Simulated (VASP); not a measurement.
BeSe3: single point with PBE

Crystal: BeSe3.

```xyz
8
Lattice="6.9615 0.0000 0.0000 0.0000 6.9615 0.0000 0.0000 0.0000 6.9615" Properties=species:S:1:pos:R:3 pbc="T T T"
Be    0.0000    0.0000    0.0000
Be    3.4807    3.4807    3.4807
Se    5.7752    3.4807    3.4807
Se    1.1863    3.4807    3.4807
Se    3.4807    5.7752    3.4807
Se    3.4807    1.1863    3.4807
Se    3.4807    3.4807    5.7752
Se    3.4807    3.4807    1.1863
```

The cell was generated, and may not be a known phase.

```json
{
 "Program": "VASP 6.6.1",
 "Task": "single point",
 "Functional": "PBE",
 "Potentials or basis": "VASP PAW PBE potentials, release 64 (Be, Se)",
 "Cutoff": "600 eV",
 "k mesh": "3 × 3 × 3",
 "Occupations": "gaussian, width 0.2 eV",
 "Spin": "no spin polarisation",
 "Dipole correction": "no",
 "Further INCAR settings": "ALGO = Normal; EDIFF = 1e-06; NBANDS = 30"
}
```

| Item | Value |
| --- | --- |
| Pressure | 0.6 GPa |
| Largest force | 0.042 eV/Å |
| Band gap on the k mesh | zero (bands 20 and 21 overlap by 0.01 eV) |

Forces on the atoms (eV/Å):
```
Be   0.000  0.000  0.000
Be   0.000  0.000  0.000
Se   0.042  0.000  0.000
Se  -0.042  0.000  0.000
Se   0.000  0.042  0.000
Se   0.000 -0.042  0.000
Se   0.000  0.000  0.042
Se   0.000  0.000 -0.042
```

Levels at points of the mesh, in eV from the Fermi level:
| k point | band 16 | band 17 | band 18 | band 19 | band 20 | band 21 | band 22 | band 23 |
| --- | --- | --- | --- | --- | --- | --- | --- | --- |
| (0.00, 0.00, 0.00) | -2.21 | -2.21 | -2.21 | -0.52 | 0.06 | 0.06 | 0.06 | 1.22 |

Wall time 74 s on 1 thread of Intel(R) Xeon(R) Processor (Emerald Rapids) (shared host), peak memory 0.42 GiB.

Caveat: semilocal functionals underestimate gaps, and a narrow one can read as zero.
